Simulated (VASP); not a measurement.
# BAs in VASP: a series of runs

Runs on BAs. Level: PBE+D3(BJ). Tasks: relaxation of the atoms.

Everything below comes from runs of VASP 6.6.1. Logs are shortened: lines on timing, memory, paths and dates and some standing lists are left out, and cuts for length are marked.

**1. The cell of the first run**

The cell holds a slab with vacuum, 4 atoms: a = 3.375 Å, b = 3.375 Å, c = 17.500 Å, α = 90.00°, β = 90.00°, γ = 120.00°.

**2. Relaxation of the atoms, PBE+D3(BJ) (layers slid over each other)**

The input, INCAR:

```
PREC = Accurate ; ENCUT = 450
EDIFF = 1E-7 ; ISMEAR = 0
SIGMA = 0.05 ; LREAL = F
LASPH = T ; NELM = 120
ALGO = Normal ; ISIF = 2
LWAVE = F ; LCHARG = F
LDIPOL = T ; IDIPOL = 3
DIPOL = 0.5 0.5 0.366 ; GGA = PE
IVDW = 12 ; IBRION = 2
NSW = 40 ; EDIFFG = -0.003
GGA_COMPAT = F ; NELMIN = 4
NELMDL = -8
```

The input, KPOINTS:

```
regular mesh
0
Gamma
  9 9 1
```

The input, POSCAR:

```
BAs
1.0
    3.3752581598      0.0000000000      0.0000000000
   -1.6876290799      2.9230593107      0.0000000000
    0.0000000000      0.0000000000     17.5000000000
B As
2 2
Selective dynamics
Direct
    0.3333333333      0.6666666667      0.2565502138  F F T
    0.6666666667      1.3333333333      0.4757031760  F F T
    0.6666666667      0.3333333333      0.2571428571  F F F
    0.3333333333      1.6666666667      0.4751147483  F F T
```

Potentials or basis: VASP PAW PBE potentials, release 64 (B, As).

The run is started by

```bash
$ cat potpaw_PBE.64/B/POTCAR potpaw_PBE.64/As/POTCAR > POTCAR
$ mpirun -np 1 vasp_std > vasp.out
```

OUTCAR:

```text
PREC = Accurate
   ENCUT = 450
   EDIFF = 1E-7
   ISMEAR = 0
   LREAL = F
   LASPH = T
   NELM = 120
   ISIF = 2
   GGA = PE
   IVDW = 12
   IBRION = 2
   NSW = 40
   EDIFFG = -0.003
   NELMIN = 4
   NELMDL = -8
 IVDW          = 12

 ion  position               nearest neighbor table
   1  0.333  0.667  0.257-   3 1.95   3 1.95   3 1.95
   2  0.667  0.333  0.476-   4 1.95   4 1.95   4 1.95
   3  0.667  0.333  0.257-   1 1.95   1 1.95   1 1.95
   4  0.333  0.667  0.475-   2 1.95   2 1.95   2 1.95

  LATTYP: Found a hexagonal cell.
 ALAT       =     3.3752581598
 C/A-ratio  =     5.1847885914

  Lattice vectors:

 A1 = (   3.3752581598,   0.0000000000,   0.0000000000)
 A2 = (  -1.6876290799,   2.9230593107,   0.0000000000)
 A3 = (   0.0000000000,   0.0000000000,  17.5000000000)

Analysis of symmetry for initial positions (statically):
=====================================================================
 Subroutine PRICEL returns:
 Original cell was already a primitive cell.

 Routine SETGRP: Setting up the symmetry group for a
 hexagonal supercell.

 Subroutine GETGRP returns: Found 12 space group operations
 (whereof  6 operations were pure point group operations)
 out of a pool of 24 trial point group operations.

The static configuration has the point symmetry C_3v.
 The point group associated with its full space group is D_3d.

Analysis of symmetry for dynamics (positions and initial velocities):
=====================================================================
 Subroutine PRICEL returns:
 Original cell was already a primitive cell.

 Routine SETGRP: Setting up the symmetry group for a
 hexagonal supercell.

 Subroutine GETGRP returns: Found 12 space group operations
 (whereof  6 operations were pure point group operations)
 out of a pool of 24 trial point group operations.

The dynamic configuration has the point symmetry C_3v.
 The point group associated with its full space group is D_3d.

Analysis of constrained symmetry for selective dynamics:
=====================================================================
 Subroutine PRICEL returns:
 Original cell was already a primitive cell.

 Routine SETGRP: Setting up the symmetry group for a
 hexagonal supercell.

 Subroutine GETGRP returns: Found  6 space group operations
 (whereof  6 operations were pure point group operations)
 out of a pool of 24 trial point group operations.

The constrained configuration has the point symmetry C_3v.

 Subroutine INISYM returns: Found  6 space group operations
 (whereof  6 operations are pure point group operations),
 and found     1 'primitive' translations

----------------------------------------------------------------------------------------

                                     Primitive cell

  volume of cell :     172.6564

  direct lattice vectors                    reciprocal lattice vectors
     3.375258160  0.000000000  0.000000000     0.296273634  0.171053662  0.000000000
    -1.687629080  2.923059311  0.000000000     0.000000000  0.342107324  0.000000000
     0.000000000  0.000000000 17.500000000     0.000000000  0.000000000  0.057142857

  length of vectors
     3.375258160  3.375258160 17.500000000     0.342107324  0.342107324  0.057142857

  position of ions in fractional coordinates (direct lattice)
     0.333333333  0.666666667  0.256550214
     0.666666667  0.333333333  0.475703176
     0.666666667  0.333333333  0.257142857
     0.333333333  0.666666667  0.475114748

  ion indices of the primitive-cell ions
   primitive index   ion index
                 1           1
                 2           2
                 3           3
                 4           4

----------------------------------------------------------------------------------------

 KPOINTS: regular mesh

Automatic generation of k-mesh.
 Grid dimensions read from file:
 generate k-points for:    9    9    1

 Generating k-lattice:

  Cartesian coordinates                     Fractional coordinates (reciprocal lattice)
     0.032919293  0.019005962  0.000000000     0.111111111  0.000000000  0.000000000
     0.000000000  0.038011925  0.000000000     0.000000000  0.111111111  0.000000000
     0.000000000  0.000000000  0.057142857     0.000000000  0.000000000  1.000000000

  Length of vectors
     0.038011925  0.038011925  0.057142857

  Shift w.r.t. Gamma in fractional coordinates (k-lattice)
     0.000000000  0.000000000  0.000000000

 Subroutine IBZKPT returns following result:
 ===========================================

 Found     12 irreducible k-points:

 Following reciprocal coordinates:
            Coordinates               Weight
  0.000000  0.000000  0.000000      1.000000
  0.111111  0.000000  0.000000      6.000000
  0.222222  0.000000  0.000000      6.000000
  0.333333 -0.000000  0.000000      6.000000
  0.444444  0.000000  0.000000      6.000000
  0.111111  0.111111  0.000000      6.000000
  0.222222  0.111111  0.000000     12.000000
  0.333333  0.111111  0.000000     12.000000
  0.444444  0.111111  0.000000      6.000000
  0.222222  0.222222  0.000000      6.000000
  0.333333  0.222222  0.000000     12.000000
  0.333333  0.333333  0.000000      2.000000
   k-points           NKPTS =     12   k-points in BZ     NKDIM =     12   number of bands    NBANDS=     12
   number of dos      NEDOS =    301   number of ions     NIONS =      4
   total plane-waves  NPLWV =  72576
   dimension x,y,z NGX =    24 NGY =   24 NGZ =  126
   dimension x,y,z NGXF=    48 NGYF=   48 NGZF=  252
   ions per type =               2   2
   NGX,Y,Z   is equivalent  to a cutoff of  11.82, 11.82, 11.97 a.u.
   NGXF,Y,Z  is equivalent  to a cutoff of  23.64, 23.64, 23.94 a.u.
 SYSTEM =  unknown system
   PREC   = accura    normal or accurate (medium, high low for compatibility)
   ISTART =      0    job   : 0-new  1-cont  2-samecut
   ICHARG =      2    charge: 1-file 2-atom 10-const
   ISPIN  =      1    spin polarized calculation?
   LNONCOLLINEAR =      F non collinear calculations
   LSORBIT =      F    spin-orbit coupling
   LASPH  =      T    aspherical Exc in radial PAW
   ENCUT  =  450.0 eV  33.07 Ry    5.75 a.u.   5.84  5.84 30.27*2*pi/ulx,y,z
   NELM   =    120;   NELMIN=  4; NELMDL= -8     # of ELM steps
   EDIFF  = 0.1E-06   stopping-criterion for ELM
   LREAL  =      F    real-space projection
   EDIFFG = -.3E-02   stopping-criterion for IOM
   NSW    =     40    number of steps for IOM
   IBRION =      2    ionic relax: 0-MD 1-quasi-New 2-CG
   NFREE  =      1    steps in history (QN), initial steepest desc. (CG)
   ISIF   =      2    stress and relaxation
   ISYM   =      2    0-nonsym 1-usesym 2-fastsym
   POTIM  = 0.5000    time-step for ionic-motion
   TEBEG  =    0.0;   TEEND  =   0.0 temperature during run
   PSTRESS=    0.0 pullay stress
   NELECT =      16.0000    total number of electrons
   NUPDOWN=      -1.0000    fix difference up-down
   EMIN   =  10.00;   EMAX   =-10.00  energy-range for DOS
   EFERMI =   0.00;   METHOD = LEGACY
   ISMEAR =     0;   SIGMA  =   0.05  broadening in eV -4-tet -1-fermi 0-gaus
   EFERMI_NEDOS =   21; number of points for ismear=-14 and -15
   IALGO  =     38    algorithm
   IMIX   =      4    mixing-type and parameters
     AMIX     =   0.40;   BMIX     =  1.00
     AMIX_MAG =   1.60;   BMIX_MAG =  1.00
  volume/ion in A,a.u.               =      43.16       291.29
  Fermi-wavevector in a.u.,A,eV,Ry     =   0.740833  1.399972  7.467343  0.548834
  Thomas-Fermi vector in A             =   1.835330
   LORBIT       =      0    0 simple, 1 ext, 2 COOP (PROOUT), +10 PAW based schemes
   GGA     = PE    functional components
   LHFCALC =     F    Hartree Fock is set to
   AEXX    =    0.0000 exact exchange contribution
   IVDW    =    12    specifies the selected vdW correction
   LEPSILON=     F    determine dielectric tensor
   LRPA    =     F    only Hartree local field effects (RPA)
 conjugate gradient relaxation of ions
 non-spin polarized calculation
 Gauss-broadening in eV      SIGMA  =   0.05
  energy-cutoff  :      450.00
  volume of cell :      172.66
 maximum number of plane-waves:      3768
 NGX is ok and might be reduce to    24
   NGX = 11   NGY = 11   NGZ = 61

--------------------------------------- Ionic step        1  -------------------------------------------

 number of electron      15.9999999 magnetization

 Free energy of the ion-electron system (eV)
  ---------------------------------------------------
  ext. energy  EPLUGINS =         0.00000000
  ---------------------------------------------------
  free energy    TOTEN  =       -21.21640113 eV

  energy without entropy =      -21.21640113  energy(sigma->0) =      -21.21640113

------------------------ aborting loop because EDIFF is reached ----------------------------------------

 Edisp (eV)   -0.72248

 E8    (eV) :    -0.2955

  FORCE on cell =-STRESS in cart. coord.  units (eV):
  Direction    XX          YY          ZZ          XY          YZ          ZX
  --------------------------------------------------------------------------------------
  -------------------------------------------------------------------------------------
  Total       0.13026     0.13026     0.31543     0.00000     0.00000     0.00000
  in kB       1.20874     1.20874     2.92709     0.00000     0.00000     0.00000
  external pressure =        1.78 kB  Pullay stress =        0.00 kB
[... 103 lines left out ...]
  FREE ENERGIE OF THE ION-ELECTRON SYSTEM (eV)
  ---------------------------------------------------
  free  energy   TOTEN  =       -21.9398153751 eV

  energy  without entropy=      -21.9398153751  energy(sigma->0) =      -21.93981538

[... ionic steps 4 to 11 ...]

--------------------------------------- Ionic step       12  -------------------------------------------

 number of electron      15.9999998 magnetization

------------------------ aborting loop because EDIFF is reached ----------------------------------------

 Edisp (eV)   -0.70117

 E8    (eV) :    -0.2858
[... 69 lines left out ...]
  FREE ENERGIE OF THE ION-ELECTRON SYSTEM (eV)
  ---------------------------------------------------
  free  energy   TOTEN  =       -21.9464087401 eV

  energy  without entropy=      -21.9464087401  energy(sigma->0) =      -21.94640874

 dipolmoment           0.000000      0.000000      0.000090 electrons x Angstroem

--------------------------------------- Ionic step       14  -------------------------------------------

 number of electron      16.0000000 magnetization

 dipolmoment           0.000000      0.000000     -0.000101 electrons x Angstroem

 Free energy of the ion-electron system (eV)
  ---------------------------------------------------
  ext. energy  EPLUGINS =         0.00000000
  ---------------------------------------------------
  free energy    TOTEN  =       -21.24800663 eV

  energy without entropy =      -21.24800663  energy(sigma->0) =      -21.24800663

 E-fermi :  -1.4731     XC(G=0):  -4.4201

 val. band max:       -1.7025026688   @ k =   0.3333   0.3333   0.0000
 cond. band min:      -0.6490194367   @ k =   0.3333   0.3333   0.0000
 fundamental gap:      1.0534832320
 Fermi energy:        -1.4730837167

 k-point     1 :       0.0000    0.0000    0.0000
  band No.  band energies     occupation
      1     -15.4550      2.00000
      2     -15.3442      2.00000
      3      -5.9533      2.00000
      4      -5.0399      2.00000
      5      -3.0829      2.00000
      6      -3.0829      2.00000
      7      -3.0441      2.00000
      8      -3.0441      2.00000
      9       2.0667      0.00000
     10       2.2042      0.00000
     11       2.4240      0.00000
     12       2.8671      0.00000
[... 151 lines left out ...]
 k-point    12 :       0.3333    0.3333    0.0000
  band No.  band energies     occupation
      1     -12.4723      2.00000
      2     -12.4721      2.00000
      3      -9.4604      2.00000
      4      -9.4603      2.00000
      5      -7.6059      2.00000
      6      -7.5186      2.00000
      7      -1.7035      2.00000
      8      -1.7025      2.00000
      9      -0.6490      0.00000
     10      -0.6481      0.00000
     11       4.1348      0.00000
     12       5.1098      0.00000

------------------------ aborting loop because EDIFF is reached ----------------------------------------

 vacuum level on the upper side and lower side of the slab       (xc-potential included)        -0.009        -0.041

 Edisp (eV)   -0.69844

 E8    (eV) :    -0.2845

  FORCE on cell =-STRESS in cart. coord.  units (eV):
  Direction    XX          YY          ZZ          XY          YZ          ZX
  --------------------------------------------------------------------------------------
  -------------------------------------------------------------------------------------
  Total       0.17364     0.17364    -0.01389     0.00000     0.00000     0.00000
  in kB       1.61132     1.61132    -0.12893     0.00000     0.00000     0.00000
  external pressure =        1.03 kB  Pullay stress =        0.00 kB
[... 19 lines left out ...]
  FREE ENERGIE OF THE ION-ELECTRON SYSTEM (eV)
  ---------------------------------------------------
  free  energy   TOTEN  =       -21.9464513574 eV

  energy  without entropy=      -21.9464513574  energy(sigma->0) =      -21.94645136

 reached required accuracy - stopping structural energy minimisation

 vacuum level on the upper side and lower side of the slab         3.373         3.368
```

It took 7.6 min on 1 thread of Oxide Virtual Turin-like, shared host; peak memory 0.23 GiB.

What came out:

- Free energy: -21.9465 eV
- Energy gained by relaxing: 1.9 meV/atom
- Ionic steps: 14
- Band gap on the k mesh: 1.05 eV
- Dispersion energy per atom: -0.175 eV

Step by step:
| step | energy change (eV) | largest force on free atoms (eV/Å) | pressure (GPa) |
| --- | --- | --- | --- |
| 1 | 0.0000 | 0.0644 | 0.18 |
| 2 | -0.0002 | 0.0615 | 0.18 |
| 3 | -0.0009 | 0.0529 | 0.17 |
| 4 | -0.0021 | 0.0362 | 0.16 |
| 5 | -0.0034 | 0.0504 | 0.14 |
| 6 | -0.0022 | 0.0852 | 0.10 |
| 7 | -0.0035 | 0.0589 | 0.13 |
| 8 | -0.0044 | 0.0481 | 0.13 |
| 9 | -0.0061 | 0.0279 | 0.12 |
| 10 | -0.0055 | 0.0522 | 0.09 |
| 11 | -0.0065 | 0.0341 | 0.11 |
| 12 | -0.0072 | 0.0193 | 0.11 |
| 13 | -0.0075 | 0.0094 | 0.10 |
| 14 | -0.0076 | 0.0024 | 0.10 |

Final structure:
```
B As
1.0
     3.37526    0.00000    0.00000
    -1.68763    2.92306    0.00000
     0.00000    0.00000   17.50000
B As
2 2
Direct
  0.33333 0.66667 0.25690
  0.66667 0.33333 0.48627
  0.66667 0.33333 0.25714
  0.33333 0.66667 0.48591
```

Levels at points of the mesh, in eV from the valence-band top:
| k point | band 6 | band 7 | band 8 | band 9 | band 10 | band 11 |
| --- | --- | --- | --- | --- | --- | --- |
| (0.00, 0.00, 0.00) | -1.38 | -1.34 | -1.34 | 3.77 | 3.91 | 4.13 |

Caveat: the cell differs from its parent crystal (layers slid over each other).

**3. Relaxation of the atoms, PBE+D3(BJ) (layers slid over each other)**

The input, INCAR:

```
SYSTEM = BAs
PREC = Accurate
ENCUT = 450
EDIFF = 1E-7
ISMEAR = 0
SIGMA = 0.05
LREAL = .FALSE.
LASPH = .TRUE.
NELM = 120
ALGO = Normal
ISIF = 2
LWAVE = .FALSE.
LCHARG = .FALSE.
LDIPOL = .TRUE.
IDIPOL = 3
DIPOL = 0.5 0.5 0.366
GGA = PE
IVDW = 12
IBRION = 2
NSW = 40
EDIFFG = -0.003
GGA_COMPAT = .FALSE.
NELMIN = 4
NELMDL = -8
```

The input, KPOINTS:

```
Automatic mesh
0
G
  9 9 1
  0 0 0
```

The input, POSCAR:

```
BAs
1.0
    3.3752581598      0.0000000000      0.0000000000
   -1.6876290799      2.9230593107      0.0000000000
    0.0000000000      0.0000000000     17.5000000000
B As
2 2
Selective dynamics
Direct
    0.3333333333      0.6666666667      0.2565502138  F F T
    1.0000000000      1.0000000000      0.4757031760  F F T
    0.6666666667      0.3333333333      0.2571428571  F F F
    0.6666666667      1.3333333333      0.4751147483  F F T
```

Potentials or basis: VASP PAW PBE potentials, release 64 (B, As).

The run is started by

```bash
$ cat potpaw_PBE.64/B/POTCAR potpaw_PBE.64/As/POTCAR > POTCAR
$ mpirun -np 1 vasp_std > vasp.out
```

It took 5.9 min on 1 thread of Oxide Virtual Turin-like, shared host; peak memory 0.22 GiB.

Results (log left out):

```
Free energy                : -21.9594 eV
Energy gained by relaxing  : 0.2 meV/atom
Ionic steps                : 13
Band gap on the k mesh     : 0.19 eV
Dispersion energy per atom : -0.179 eV
```

Step by step:
```csv
step,energy change (eV),largest force on free atoms (eV/Å),pressure (GPa)
1,0.0000,0.0219,0.08
2,0.0000,0.0205,0.08
3,-0.0002,0.0165,0.08
4,-0.0003,0.0094,0.08
5,-0.0003,0.0218,0.07
6,-0.0004,0.0156,0.08
7,-0.0004,0.0128,0.08
8,-0.0005,0.0071,0.08
9,-0.0004,0.0182,0.07
10,-0.0005,0.0100,0.07
11,-0.0005,0.0089,0.07
12,-0.0007,0.0056,0.07
13,-0.0008,0.0012,0.07
```

Final structure:
```yaml
crystal:
  lattice:
    - [3.37526, 0.00000, 0.00000]
    - [-1.68763, 2.92306, 0.00000]
    - [0.00000, 0.00000, 17.50000]
  atoms:
    - { symbol: B, position: [0.33333, 0.66667, 0.25600] }
    - { symbol: B, position: [0.00000, 0.00000, 0.47935] }
    - { symbol: As, position: [0.66667, 0.33333, 0.25714] }
    - { symbol: As, position: [0.66667, 0.33333, 0.47812] }
```

Levels at points of the mesh, in eV from the valence-band top:
```tsv
k point	band 4	band 5	band 6	band 7	band 8	band 9	band 10	band 11	band 12
(0.00, 0.00, 0.00)	-3.94	-2.05	-2.05	-2.02	-2.02	3.06	3.34	3.40	3.91
```

Caveat: the cell differs from its parent crystal (layers slid over each other); semilocal functionals underestimate gaps, and a narrow one can read as zero.
